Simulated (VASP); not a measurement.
# Sr2CdAu2 (P1) in VASP: single point with PBE

Aim: the single point of Sr2CdAu2 with PBE.

All numbers are computed with VASP 6.6.1; they aren't measurements. Logs are shortened: lines on timing, memory, paths and dates and some standing lists are left out, and cuts for length are marked.

## (1) The cell of the first run

The typed cell holds 5 atoms: a = 6.052 Å, b = 4.657 Å, c = 6.052 Å, α = 67.37°, β = 119.89°, γ = 112.63°.

## (2) Single point, PBE

INCAR

```
SYSTEM = Sr2CdAu2
  ALGO = Normal
  EDIFF = 1E-6
  ENCUT = 400
  GGA = PE
  GGA_COMPAT = .FALSE.
  ISIF = 2
  ISMEAR = -1
  LASPH = .TRUE.
  LCHARG = .FALSE.
  LREAL = .FALSE.
  LWAVE = .FALSE.
  NBANDS = 35
  NELM = 120
  PREC = Accurate
  SIGMA = 0.05
```

KPOINTS

```
k-points
0
G
  3 4 3
  0 0 0
```

POSCAR

```
Sr2CdAu2
1.0
   -2.3285820000      3.0310480000      4.6919920000
    4.6571630000      0.0000000000      0.0000000000
    2.3285820000      3.0310480000     -4.6919920000
Au Cd Sr
2 1 2
Direct
    0.7294191721      0.4990926334      0.7305817913
    0.2737218594      0.5020093934      0.2699072749
   -0.0051631745      0.0018602432     -0.0028112950
    0.7021267895      0.1995417112      0.3061393283
    0.2993762981      0.7942493699      0.6992716943
```

Potentials or basis: VASP PAW PBE potentials, release 64 (Au, Cd, Sr_sv).

Run with:

```sh
$ cat potpaw_PBE.64/Au/POTCAR potpaw_PBE.64/Cd/POTCAR potpaw_PBE.64/Sr_sv/POTCAR > POTCAR
$ mpirun -np 1 vasp_std > vasp.out
```

OUTCAR:

```text
SYSTEM = Sr2CdAu2
   EDIFF = 1E-6
   ENCUT = 400
   GGA = PE
   ISIF = 2
   ISMEAR = -1
   LASPH = .TRUE.
   LREAL = .FALSE.
   NELM = 120
   PREC = Accurate

 ion  position               nearest neighbor table
   1  0.729  0.499  0.731-   2 2.78   3 2.82   3 2.85   5 3.26   4 3.28   5 3.28   4 3.28   2 3.28
                             4 3.29   5 3.32
   2  0.274  0.502  0.270-   1 2.78   3 2.86   3 2.88   5 3.25   4 3.28   4 3.28   5 3.28   1 3.28
                             4 3.29   5 3.32
   3  0.995  0.002  0.997-   1 2.82   1 2.85   2 2.86   2 2.88   4 3.52   5 3.54   5 3.58   4 3.60
                             5 3.64   4 3.66   4 3.66   5 3.69
   4  0.702  0.200  0.306-   1 3.28   2 3.28   1 3.28   2 3.28   1 3.29   2 3.29   3 3.52   3 3.60
                             3 3.66   3 3.66   5 3.73   5 3.90   5 3.94   5 3.94   5 3.98
   5  0.299  0.794  0.699-   2 3.25   1 3.26   1 3.28   2 3.28   1 3.32   2 3.32   3 3.54   3 3.58
                             3 3.64   3 3.69   4 3.73   4 3.90   4 3.94   4 3.94   4 3.98

  LATTYP: Found a body centered orthorhombic cell.
 ALAT       =     4.6571630000
 B/A-ratio  =     1.3016714253
 C/A-ratio  =     2.0149571746

  Lattice vectors:

 A1 = (  -2.3285820000,   3.0310480000,   4.6919920000)
 A2 = (   2.3285810000,  -3.0310480000,   4.6919920000)
 A3 = (   2.3285820000,   3.0310480000,  -4.6919920000)

Analysis of symmetry for initial positions (statically):
=====================================================================
 Subroutine PRICEL returns:
 Original cell was already a primitive cell.

 Routine SETGRP: Setting up the symmetry group for a
 body centered orthorhombic supercell.

 Subroutine GETGRP returns: Found  1 space group operations
 (whereof  1 operations were pure point group operations)
 out of a pool of  8 trial point group operations.

The static configuration has the point symmetry C_1 .

Analysis of symmetry for dynamics (positions and initial velocities):
=====================================================================
 Subroutine PRICEL returns:
 Original cell was already a primitive cell.

 Routine SETGRP: Setting up the symmetry group for a
 body centered orthorhombic supercell.

 Subroutine GETGRP returns: Found  1 space group operations
 (whereof  1 operations were pure point group operations)
 out of a pool of  8 trial point group operations.

The dynamic configuration has the point symmetry C_1 .

 Subroutine INISYM returns: Found  1 space group operations
 (whereof  1 operations are pure point group operations),
 and found     1 'primitive' translations

----------------------------------------------------------------------------------------

                                     Primitive cell

  volume of cell :     132.4651

  direct lattice vectors                    reciprocal lattice vectors
    -2.328582000  3.031048000  4.691992000     0.000000000  0.164959446  0.106564547
     4.657163000  0.000000000  0.000000000     0.214722998  0.000000000  0.106564569
     2.328582000  3.031048000 -4.691992000     0.000000000  0.164959446 -0.106564547

  length of vectors
     6.051804279  4.657163000  6.051804279     0.196386409  0.239712272  0.196386409

  position of ions in fractional coordinates (direct lattice)
     0.729419172  0.499092633  0.730581791
     0.273721859  0.502009393  0.269907275
     0.994836826  0.001860243  0.997188705
     0.702126789  0.199541711  0.306139328
     0.299376298  0.794249370  0.699271694

  ion indices of the primitive-cell ions
   primitive index   ion index
                 1           1
                 2           2
                 3           3
                 4           4
                 5           5

----------------------------------------------------------------------------------------

 KPOINTS: k-points

Automatic generation of k-mesh.
 Grid dimensions read from file:
 generate k-points for:    3    4    3

 Generating k-lattice:

  Cartesian coordinates                     Fractional coordinates (reciprocal lattice)
     0.000000000  0.054986482  0.035521516     0.333333333  0.000000000  0.000000000
     0.053680749  0.000000000  0.026641142     0.000000000  0.250000000  0.000000000
     0.000000000  0.054986482 -0.035521516     0.000000000  0.000000000  0.333333333

  Length of vectors
     0.065462136  0.059928068  0.065462136

  Shift w.r.t. Gamma in fractional coordinates (k-lattice)
     0.000000000  0.000000000  0.000000000

 -----------------------------------------------------------------------------
|                                                                             |
|           W    W    AA    RRRRR   N    N  II  N    N   GGGG   !!!           |
|           W    W   A  A   R    R  NN   N  II  NN   N  G    G  !!!           |
|           W    W  A    A  R    R  N N  N  II  N N  N  G       !!!           |
|           W WW W  AAAAAA  RRRRR   N  N N  II  N  N N  G  GGG   !            |
|           WW  WW  A    A  R   R   N   NN  II  N   NN  G    G                |
|           W    W  A    A  R    R  N    N  II  N    N   GGGG   !!!           |
|                                                                             |
|     Your reciprocal lattice and k-lattice belong to different lattice       |
|     classes:                                                                |
|                                                                             |
|        The reciprocal lattice is face-centered orthorhombic,                |
|        whereas your k-lattice is base-centered monoclinic.                  |
|                                                                             |
|     Results are often still useful ...                                      |
|                                                                             |
 -----------------------------------------------------------------------------

 WARNING: IBZKPT: internal override: KBLOWUP is changed to .FALSE.
      ... skipping the blow-up phase ...

 Subroutine IBZKPT returns following result:
 ===========================================

 Found     19 irreducible k-points:

 Following reciprocal coordinates:
            Coordinates               Weight
  0.000000  0.000000  0.000000      1.000000
  0.333333  0.000000  0.000000      2.000000
 -0.000000  0.250000  0.000000      2.000000
  0.333333  0.250000 -0.000000      2.000000
 -0.333333  0.250000 -0.000000      2.000000
 -0.000000  0.500000  0.000000      1.000000
[... 11 lines left out ...]
  0.333333 -0.250000  0.333333      2.000000
 -0.333333 -0.250000  0.333333      2.000000
   k-points           NKPTS =     19   k-points in BZ     NKDIM =     19   number of bands    NBANDS=     35
   number of dos      NEDOS =    301   number of ions     NIONS =      5
   total plane-waves  NPLWV =  48000
   dimension x,y,z NGX =    40 NGY =   30 NGZ =   40
   dimension x,y,z NGXF=    80 NGYF=   60 NGZF=   80
   ions per type =               2   1   2
   NGX,Y,Z   is equivalent  to a cutoff of  10.99, 10.71, 10.99 a.u.
   NGXF,Y,Z  is equivalent  to a cutoff of  21.98, 21.42, 21.98 a.u.
 SYSTEM =  Sr2CdAu2
   PREC   = accura    normal or accurate (medium, high low for compatibility)
   ISTART =      0    job   : 0-new  1-cont  2-samecut
   ICHARG =      2    charge: 1-file 2-atom 10-const
   ISPIN  =      1    spin polarized calculation?
   LNONCOLLINEAR =      F non collinear calculations
   LSORBIT =      F    spin-orbit coupling
   LASPH  =      T    aspherical Exc in radial PAW
   ENCUT  =  400.0 eV  29.40 Ry    5.42 a.u.   9.87  7.59  9.87*2*pi/ulx,y,z
   NELM   =    120;   NELMIN=  2; NELMDL= -5     # of ELM steps
   EDIFF  = 0.1E-05   stopping-criterion for ELM
   LREAL  =      F    real-space projection
   EDIFFG = 0.1E-04   stopping-criterion for IOM
   NSW    =      0    number of steps for IOM
   IBRION =     -1    ionic relax: 0-MD 1-quasi-New 2-CG
   NFREE  =      0    steps in history (QN), initial steepest desc. (CG)
   ISIF   =      2    stress and relaxation
   ISYM   =      2    0-nonsym 1-usesym 2-fastsym
   POTIM  = 0.5000    time-step for ionic-motion
   TEBEG  =    0.0;   TEEND  =   0.0 temperature during run
   PSTRESS=    0.0 pullay stress
   NELECT =      54.0000    total number of electrons
   NUPDOWN=      -1.0000    fix difference up-down
   EMIN   =  10.00;   EMAX   =-10.00  energy-range for DOS
   EFERMI =   0.00;   METHOD = LEGACY
   ISMEAR =    -1;   SIGMA  =   0.05  broadening in eV -4-tet -1-fermi 0-gaus
   EFERMI_NEDOS =   21; number of points for ismear=-14 and -15
   IALGO  =     38    algorithm
   IMIX   =      4    mixing-type and parameters
     AMIX     =   0.40;   BMIX     =  1.00
     AMIX_MAG =   1.60;   BMIX_MAG =  1.00
  volume/ion in A,a.u.               =      26.49       178.78
  Fermi-wavevector in a.u.,A,eV,Ry     =   1.213870  2.293882 20.047924  1.473481
  Thomas-Fermi vector in A             =   2.349308
   LORBIT       =      0    0 simple, 1 ext, 2 COOP (PROOUT), +10 PAW based schemes
   GGA     = PE    functional components
   LHFCALC =     F    Hartree Fock is set to
   AEXX    =    0.0000 exact exchange contribution
   IVDW    =     0    specifies the selected vdW correction
   LEPSILON=     F    determine dielectric tensor
   LRPA    =     F    only Hartree local field effects (RPA)
 non-spin polarized calculation
  energy-cutoff  :      400.00
  volume of cell :      132.47
 maximum number of plane-waves:      2428
   NGX = 19   NGY = 15   NGZ = 19

 number of electron      54.0000009 magnetization

 Free energy of the ion-electron system (eV)
  ---------------------------------------------------
  ext. energy  EPLUGINS =         0.00000000
  ---------------------------------------------------
  free energy    TOTEN  =       -13.49850641 eV

  energy without entropy =      -13.47092552  energy(sigma->0) =      -13.48471597

 E-fermi :   4.4916     XC(G=0):  -9.9816

 val. band max:        4.4555328642   @ k =   0.0000   0.2500   0.3333
 cond. band min:       4.5016706304   @ k =   0.0000   0.0000   0.0000
 fundamental gap:      0.0461377662
 Fermi energy:         4.4915602239

 k-point     1 :       0.0000    0.0000    0.0000
  band No.  band energies     occupation
      1     -31.2502      2.00000
      2     -31.2060      2.00000
      3     -13.4475      2.00000
      4     -13.3612      2.00000
      5     -13.3232      2.00000
      6     -13.2074      2.00000
[... 711 lines left out ...]
     34       8.3864      0.00000
     35       9.3885      0.00000

------------------------ aborting loop because EDIFF is reached ----------------------------------------

  FORCE on cell =-STRESS in cart. coord.  units (eV):
  Direction    XX          YY          ZZ          XY          YZ          ZX
  --------------------------------------------------------------------------------------
  -------------------------------------------------------------------------------------
  Total        1.4898265      6.2719674      0.8783970     -0.0106012     -0.0270389     -0.0080462
  in kB       18.0195840     75.8600048     10.6242896     -0.1282226     -0.3270385     -0.0973190
  external PRESSURE =      34.8346261 kB  Pullay stress =       0.0000000 kB

 VOLUME and BASIS-vectors are now :
 -----------------------------------------------------------------------------
  energy-cutoff  :      400.00
  volume of cell :      132.47
      direct lattice vectors                 reciprocal lattice vectors
    -2.328582000  3.031048000  4.691992000     0.000000000  0.164959446  0.106564547
     4.657163000  0.000000000  0.000000000     0.214722998  0.000000000  0.106564569
     2.328582000  3.031048000 -4.691992000     0.000000000  0.164959446 -0.106564547

 POSITION                                       TOTAL-FORCE (eV/Angst)
 -----------------------------------------------------------------------------------
      2.32706      4.42533     -0.00545         0.031819      0.158919     -0.032852
      2.32906      1.64777      0.01790         0.018802     -0.224853     -0.039160
      0.01414      6.03793     -0.01103        -0.104357      0.141536      0.005126
      0.00721      3.05610      1.85797        -0.031575     -0.104832      0.110736
      4.63014      3.02695     -1.87631         0.085311      0.029229     -0.043849
 -----------------------------------------------------------------------------------
    total drift:                               -0.000046     -0.000634      0.000222

  FREE ENERGIE OF THE ION-ELECTRON SYSTEM (eV)
  ---------------------------------------------------
  free  energy   TOTEN  =       -13.4985064098 eV

  energy  without entropy=      -13.4709255208  energy(sigma->0) =      -13.48471597
```

Wall time 64 s (1 thread of Intel Xeon 8481C, shared host); peak memory 0.24 GiB.

Results:

| Property | Result |
| --- | --- |
| Free energy | -13.4985 eV |
| Pressure | 3.5 GPa |
| Largest force | 0.229 eV/Å |
| Band gap on the k mesh | zero (bands 27 and 28 overlap by 1.08 eV) |

Forces on the atoms (eV/Å):
```
Au   0.032  0.159 -0.033
Au   0.019 -0.225 -0.039
Cd  -0.104  0.142  0.005
Sr  -0.032 -0.105  0.111
Sr   0.085  0.029 -0.044
```

Levels at points of the mesh, in eV from the Fermi level:
```
           k point  band 24  band 25  band 26  band 27  band 28  band 29  band 30  band 31
(0.00, 0.00, 0.00)    -3.34    -0.89    -0.86     0.01     0.20     0.54     1.28     1.48
(0.00, 0.50, 0.00)    -3.58    -3.55    -0.16    -0.12    -0.09     0.17     0.69     0.94
```

Caveat: the k points lie up to 0.41 Å⁻¹ apart, too coarse for converged energies and pressures of a metal; spin-orbit coupling is left out, which moves the levels of the heavy elements.

The gap in the log of VASP goes by the Fermi energy; the results here count the filled bands.